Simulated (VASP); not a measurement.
# MgSe in VASP: a series of runs

Runs on MgSe. Level: PBE. Tasks: single point.

All numbers are computed with VASP 6.6.1; they aren't measurements. Logs are shortened: lines on timing, memory, paths and dates and some standing lists are left out, and cuts for length are marked.

### Step 1. The cell of the first run

It takes space group Fm-3m (No. 225, cubic). The conventional cell has a = 5.451 Å, b = 5.451 Å, c = 5.451 Å, α = 90.00°, β = 90.00°, γ = 90.00°. Within 3.6 Å of Mg (site symmetry m-3m) lie 6 Se at 2.73 Å. Within 3.6 Å of Se (site symmetry m-3m) lie 6 Mg at 2.73 Å.

### Step 2. Single point, PBE

Contents of INCAR:

```
SYSTEM = MgSe
PREC = Accurate
ENCUT = 600
EDIFF = 1E-6
ISMEAR = -1
SIGMA = 0.05
LREAL = .FALSE.
LASPH = .TRUE.
NELM = 120
ALGO = Normal
ISIF = 2
LWAVE = .FALSE.
LCHARG = .FALSE.
GGA = PE
NBANDS = 11
GGA_COMPAT = .FALSE.
```

Contents of KPOINTS:

```
Automatic mesh
0
G
  6 6 6
  0 0 0
```

Contents of POSCAR:

```
MgSe
1.0
    0.0000000000      2.7255000000      2.7255000000
    2.7255000000      0.0000000000      2.7255000000
    2.7255000000      2.7255000000      0.0000000000
Mg Se
1 1
Direct
    0.0000000000      0.0000000000      0.0000000000
    0.5000000000      0.5000000000      0.5000000000
```

Potentials or basis: VASP PAW PBE potentials, release 64 (Mg, Se).

On the command line:

```sh
$ cat potpaw_PBE.64/Mg/POTCAR potpaw_PBE.64/Se/POTCAR > POTCAR
$ mpirun -np 1 vasp_std > vasp.out
```

OUTCAR:

```text
SYSTEM = MgSe
   PREC = Accurate
   ENCUT = 600
   EDIFF = 1E-6
   ISMEAR = -1
   LREAL = .FALSE.
   LASPH = .TRUE.
   NELM = 120
   ISIF = 2
   GGA = PE

 ion  position               nearest neighbor table
   1  0.000  0.000  0.000-   2 2.73   2 2.73   2 2.73   2 2.73   2 2.73   2 2.73
   2  0.500  0.500  0.500-   1 2.73   1 2.73   1 2.73   1 2.73   1 2.73   1 2.73

  LATTYP: Found a face centered cubic cell.
 ALAT       =     5.4510000000

  Lattice vectors:

 A1 = (   0.0000000000,   2.7255000000,   2.7255000000)
 A2 = (   2.7255000000,   0.0000000000,   2.7255000000)
 A3 = (   2.7255000000,   2.7255000000,   0.0000000000)

Analysis of symmetry for initial positions (statically):
=====================================================================
 Subroutine PRICEL returns:
 Original cell was already a primitive cell.

 Routine SETGRP: Setting up the symmetry group for a
 face centered cubic supercell.

 Subroutine GETGRP returns: Found 48 space group operations
 (whereof 48 operations were pure point group operations)
 out of a pool of 48 trial point group operations.

The static configuration has the point symmetry O_h .

Analysis of symmetry for dynamics (positions and initial velocities):
=====================================================================
 Subroutine PRICEL returns:
 Original cell was already a primitive cell.

 Routine SETGRP: Setting up the symmetry group for a
 face centered cubic supercell.

 Subroutine GETGRP returns: Found 48 space group operations
 (whereof 48 operations were pure point group operations)
 out of a pool of 48 trial point group operations.

The dynamic configuration has the point symmetry O_h .

 Subroutine INISYM returns: Found 48 space group operations
 (whereof 48 operations are pure point group operations),
 and found     1 'primitive' translations

----------------------------------------------------------------------------------------

                                     Primitive cell

  volume of cell :      40.4919

  direct lattice vectors                    reciprocal lattice vectors
     0.000000000  2.725500000  2.725500000    -0.183452578  0.183452578  0.183452578
     2.725500000  0.000000000  2.725500000     0.183452578 -0.183452578  0.183452578
     2.725500000  2.725500000  0.000000000     0.183452578  0.183452578 -0.183452578

  length of vectors
     3.854439064  3.854439064  3.854439064     0.317749185  0.317749185  0.317749185

  position of ions in fractional coordinates (direct lattice)
     0.000000000  0.000000000  0.000000000
     0.500000000  0.500000000  0.500000000

  ion indices of the primitive-cell ions
   primitive index   ion index
                 1           1
                 2           2

----------------------------------------------------------------------------------------

 KPOINTS: Automatic mesh

Automatic generation of k-mesh.
 Grid dimensions read from file:
 generate k-points for:    6    6    6

 Generating k-lattice:

  Cartesian coordinates                     Fractional coordinates (reciprocal lattice)
    -0.030575430  0.030575430  0.030575430     0.166666667  0.000000000  0.000000000
     0.030575430 -0.030575430  0.030575430     0.000000000  0.166666667  0.000000000
     0.030575430  0.030575430 -0.030575430     0.000000000  0.000000000  0.166666667

  Length of vectors
     0.052958198  0.052958198  0.052958198

  Shift w.r.t. Gamma in fractional coordinates (k-lattice)
     0.000000000  0.000000000  0.000000000

 Subroutine IBZKPT returns following result:
 ===========================================

 Found     16 irreducible k-points:

 Following reciprocal coordinates:
            Coordinates               Weight
  0.000000  0.000000  0.000000      1.000000
  0.166667  0.000000  0.000000      8.000000
  0.333333  0.000000  0.000000      8.000000
  0.500000  0.000000  0.000000      4.000000
  0.166667  0.166667  0.000000      6.000000
  0.333333  0.166667  0.000000     24.000000
[... 8 lines left out ...]
 -0.333333  0.333333  0.166667     24.000000
 -0.333333  0.500000  0.166667     12.000000
   k-points           NKPTS =     16   k-points in BZ     NKDIM =     16   number of bands    NBANDS=     11
   number of dos      NEDOS =    301   number of ions     NIONS =      2
   total plane-waves  NPLWV =  32768
   dimension x,y,z NGX =    32 NGY =   32 NGZ =   32
   dimension x,y,z NGXF=    64 NGYF=   64 NGZF=   64
   ions per type =               1   1
   NGX,Y,Z   is equivalent  to a cutoff of  13.80, 13.80, 13.80 a.u.
   NGXF,Y,Z  is equivalent  to a cutoff of  27.60, 27.60, 27.60 a.u.
 SYSTEM =  MgSe
   PREC   = accura    normal or accurate (medium, high low for compatibility)
   ISTART =      0    job   : 0-new  1-cont  2-samecut
   ICHARG =      2    charge: 1-file 2-atom 10-const
   ISPIN  =      1    spin polarized calculation?
   LNONCOLLINEAR =      F non collinear calculations
   LSORBIT =      F    spin-orbit coupling
   LASPH  =      T    aspherical Exc in radial PAW
   ENCUT  =  600.0 eV  44.10 Ry    6.64 a.u.   7.70  7.70  7.70*2*pi/ulx,y,z
   NELM   =    120;   NELMIN=  2; NELMDL= -5     # of ELM steps
   EDIFF  = 0.1E-05   stopping-criterion for ELM
   LREAL  =      F    real-space projection
   EDIFFG = 0.1E-04   stopping-criterion for IOM
   NSW    =      0    number of steps for IOM
   IBRION =     -1    ionic relax: 0-MD 1-quasi-New 2-CG
   NFREE  =      0    steps in history (QN), initial steepest desc. (CG)
   ISIF   =      2    stress and relaxation
   ISYM   =      2    0-nonsym 1-usesym 2-fastsym
   POTIM  = 0.5000    time-step for ionic-motion
   TEBEG  =    0.0;   TEEND  =   0.0 temperature during run
   PSTRESS=    0.0 pullay stress
   NELECT =       8.0000    total number of electrons
   NUPDOWN=      -1.0000    fix difference up-down
   EMIN   =  10.00;   EMAX   =-10.00  energy-range for DOS
   EFERMI =   0.00;   METHOD = LEGACY
   ISMEAR =    -1;   SIGMA  =   0.05  broadening in eV -4-tet -1-fermi 0-gaus
   EFERMI_NEDOS =   21; number of points for ismear=-14 and -15
   IALGO  =     38    algorithm
   IMIX   =      4    mixing-type and parameters
     AMIX     =   0.40;   BMIX     =  1.00
     AMIX_MAG =   1.60;   BMIX_MAG =  1.00
  volume/ion in A,a.u.               =      20.25       136.63
  Fermi-wavevector in a.u.,A,eV,Ry     =   0.953488  1.801831 12.369596  0.909140
  Thomas-Fermi vector in A             =   2.082148
   LORBIT       =      0    0 simple, 1 ext, 2 COOP (PROOUT), +10 PAW based schemes
   GGA     = PE    functional components
   LHFCALC =     F    Hartree Fock is set to
   AEXX    =    0.0000 exact exchange contribution
   IVDW    =     0    specifies the selected vdW correction
   LEPSILON=     F    determine dielectric tensor
   LRPA    =     F    only Hartree local field effects (RPA)
 non-spin polarized calculation
  energy-cutoff  :      600.00
  volume of cell :       40.49
 maximum number of plane-waves:      1363
   NGX = 15   NGY = 15   NGZ = 15

 number of electron       8.0000000 magnetization

 Free energy of the ion-electron system (eV)
  ---------------------------------------------------
  ext. energy  EPLUGINS =         0.00000000
  ---------------------------------------------------
  free energy    TOTEN  =        -7.47863361 eV

  energy without entropy =       -7.47863361  energy(sigma->0) =       -7.47863361

 E-fermi :   4.1421     XC(G=0):  -9.4885

 val. band max:        3.2318790968   @ k =   0.0000   0.0000   0.0000
 cond. band min:       5.0304952549   @ k =   0.5000   0.5000   0.0000
 fundamental gap:      1.7986161581
 Fermi energy:         4.1420907019

 k-point     1 :       0.0000    0.0000    0.0000
  band No.  band energies     occupation
      1      -9.7121      2.00000
      2       3.2319      2.00000
      3       3.2319      2.00000
      4       3.2319      2.00000
      5       5.8276      0.00000
      6      10.6410      0.00000
      7      10.6410      0.00000
      8      10.6410      0.00000
      9      13.1993      0.00000
     10      13.1993      0.00000
     11      14.2083      0.00000

 k-point     2 :       0.1667    0.0000    0.0000
  band No.  band energies     occupation
      1      -9.4804      2.00000
      2       1.4017      2.00000
      3       3.0634      2.00000
      4       3.0634      2.00000
      5       7.1257      0.00000
      6      10.3664      0.00000
      7      10.8190      0.00000
      8      10.8190      0.00000
      9      12.1255      0.00000
     10      12.1255      0.00000
     11      13.7391      0.00000

 k-point     3 :       0.3333    0.0000    0.0000
  band No.  band energies     occupation
      1      -8.9306      2.00000
      2      -0.7887      2.00000
      3       2.7747      2.00000
      4       2.7747      2.00000
      5       7.2438      0.00000
      6       9.7769      0.00000
      7       9.7769      0.00000
      8      11.8191      0.00000
      9      13.1719      0.00000
     10      14.0188      0.00000
     11      14.0188      0.00000

 k-point     4 :       0.5000    0.0000    0.0000
  band No.  band energies     occupation
      1      -8.5898      2.00000
      2      -1.7215      2.00000
      3       2.6487      2.00000
      4       2.6487      2.00000
      5       7.0569      0.00000
      6       9.3273      0.00000
      7       9.3273      0.00000
      8      11.8568      0.00000
      9      14.6773      0.00000
     10      17.1179      0.00000
     11      17.1179      0.00000

 k-point     5 :       0.1667    0.1667    0.0000
  band No.  band energies     occupation
      1      -9.4050      2.00000
      2       1.4972      2.00000
      3       2.6564      2.00000
      4       2.6564      2.00000
      5       7.7122      0.00000
      6       9.1857      0.00000
      7      10.1679      0.00000
      8      11.7809      0.00000
      9      11.7809      0.00000
     10      13.6568      0.00000
     11      15.3902      0.00000
[... 99 lines left out ...]
 k-point    13 :       0.5000    0.5000    0.0000
  band No.  band energies     occupation
      1      -8.2671      2.00000
      2      -1.0362      2.00000
      3       1.4439      2.00000
      4       1.4439      2.00000
      5       5.0305      0.00000
      6       7.1893      0.00000
      7      14.9823      0.00000
      8      15.4151      0.00000
      9      15.4151      0.00000
     10      15.8566      0.00000
     11      19.1330      0.00000

 k-point    14 :       0.5000    0.3333    0.1667
  band No.  band energies     occupation
      1      -8.5588      2.00000
      2      -0.6142      2.00000
      3       0.9412      2.00000
      4       1.9183      2.00000
      5       7.6325      0.00000
      6       9.4287      0.00000
      7       9.7510      0.00000
      8      12.4377      0.00000
      9      14.0906      0.00000
     10      16.5948      0.00000
     11      17.5404      0.00000

 k-point    15 :      -0.3333    0.3333    0.1667
  band No.  band energies     occupation
      1      -8.3287      2.00000
      2      -0.8218      2.00000
      3       0.4212      2.00000
      4       1.5322      2.00000
      5       7.7831      0.00000
      6       9.2171      0.00000
      7      11.5506      0.00000
      8      11.5528      0.00000
      9      14.2600      0.00000
     10      15.7949      0.00000
     11      18.4443      0.00000

 k-point    16 :      -0.3333    0.5000    0.1667
  band No.  band energies     occupation
      1      -8.2409      2.00000
      2      -0.6026      2.00000
      3       0.5497      2.00000
      4       0.8328      2.00000
      5       6.8139      0.00000
      6       9.0327      0.00000
      7      11.4270      0.00000
      8      12.7204      0.00000
      9      15.8292      0.00000
     10      17.1130      0.00000
     11      17.8442      0.00000

------------------------ aborting loop because EDIFF is reached ----------------------------------------

  FORCE on cell =-STRESS in cart. coord.  units (eV):
  Direction    XX          YY          ZZ          XY          YZ          ZX
  --------------------------------------------------------------------------------------
  -------------------------------------------------------------------------------------
  Total        0.4900957      0.4900957      0.4900957      0.0000000     -0.0000000      0.0000000
  in kB       19.3920148     19.3920148     19.3920148      0.0000000     -0.0000000      0.0000000
  external PRESSURE =      19.3920148 kB  Pullay stress =       0.0000000 kB

 VOLUME and BASIS-vectors are now :
 -----------------------------------------------------------------------------
  energy-cutoff  :      600.00
  volume of cell :       40.49
      direct lattice vectors                 reciprocal lattice vectors
     0.000000000  2.725500000  2.725500000    -0.183452578  0.183452578  0.183452578
     2.725500000  0.000000000  2.725500000     0.183452578 -0.183452578  0.183452578
     2.725500000  2.725500000  0.000000000     0.183452578  0.183452578 -0.183452578

 POSITION                                       TOTAL-FORCE (eV/Angst)
 -----------------------------------------------------------------------------------
      0.00000      0.00000      0.00000         0.000000      0.000000     -0.000000
      2.72550      2.72550      2.72550        -0.000000     -0.000000      0.000000
 -----------------------------------------------------------------------------------
    total drift:                               -0.000000     -0.000000      0.000000

  FREE ENERGIE OF THE ION-ELECTRON SYSTEM (eV)
  ---------------------------------------------------
  free  energy   TOTEN  =        -7.4786336142 eV

  energy  without entropy=       -7.4786336133  energy(sigma->0) =       -7.47863361
```

It took 6.5 s on 1 thread of Intel Xeon Platinum 8375C at 2.90GHz (Ice Lake), shared host; peak memory 0.17 GiB.

Results:

```
Free energy            : -7.4786 eV
Pressure               : 1.9 GPa
Band gap on the k mesh : 1.80 eV, indirect (least direct gap 2.60 eV)
```

Levels at points of the mesh, in eV from the valence-band top:
| k point | band 2 | band 3 | band 4 | band 5 | band 6 | band 7 |
| --- | --- | --- | --- | --- | --- | --- |
| (0.00, 0.00, 0.00) | 0.00 | 0.00 | 0.00 | 2.60 | 7.41 | 7.41 |
| (0.50, 0.00, 0.00) | -4.95 | -0.58 | -0.58 | 3.82 | 6.10 | 6.10 |
| (0.50, 0.50, 0.00) | -4.27 | -1.79 | -1.79 | 1.80 | 3.96 | 11.75 |

A k mesh can miss the band edges. As with any semilocal functional, this PBE gap is likely too small.

### Step 3. Single point, PBE

Contents of INCAR:

```
SYSTEM = MgSe
PREC = Accurate ; ENCUT = 600
EDIFF = 1E-6 ; ISMEAR = -1
SIGMA = 0.05 ; LREAL = .False.
LASPH = .True. ; NELM = 120
ALGO = Normal ; ISIF = 2
LWAVE = .False. ; LCHARG = .False.
GGA = PE ; NBANDS = 11
GGA_COMPAT = .False.
```

Contents of KPOINTS:

```
Automatic mesh
0
Gamma
  6 6 6
  0 0 0
```

Contents of POSCAR:

```
MgSe
1.0
    0.0000000000      2.6982450000      2.7808386899
    2.6982450000      0.0000000000      2.7808386899
    2.6982450000      2.6982450000      0.0000000000
Mg Se
1 1
Direct
    0.0000000000      0.0000000000      0.0000000000
    0.5000000000      0.5000000000      0.5000000000
```

Potentials or basis: VASP PAW PBE potentials, release 64 (Mg, Se).

On the command line:

```sh
$ cat potpaw_PBE.64/Mg/POTCAR potpaw_PBE.64/Se/POTCAR > POTCAR
$ mpirun -np 1 vasp_std > vasp.out
```

It took 9.4 s on 1 thread of Intel Xeon Platinum 8375C at 2.90GHz (Ice Lake), shared host; peak memory 0.18 GiB.

Results (log left out):

* Free energy: -7.4716 eV
* Pressure: 2.1 GPa
* Band gap on the k mesh: 1.67 eV, indirect (least direct gap 2.50 eV)

Stress tensor (GPa, compression positive):
```
2.98 0.00 0.00
0.00 2.98 0.00
0.00 0.00 0.22
```

Levels at points of the mesh, in eV from the valence-band top:
```csv
k point,band 1,band 2,band 3,band 4,band 5,band 6,band 7,band 8
"(0.00, 0.00, 0.00)",-13.04,-0.14,-0.14,0.00,2.50,7.13,7.42,7.42
"(0.50, 0.00, 0.00)",-11.92,-5.05,-0.73,-0.63,3.72,5.87,6.16,8.54
"(0.50, 0.50, 0.00)",-11.66,-4.37,-1.79,-1.79,1.81,3.94,11.45,12.22
"(0.50, 0.00, 0.50)",-11.56,-4.35,-2.06,-1.79,1.67,3.83,11.60,11.75
```
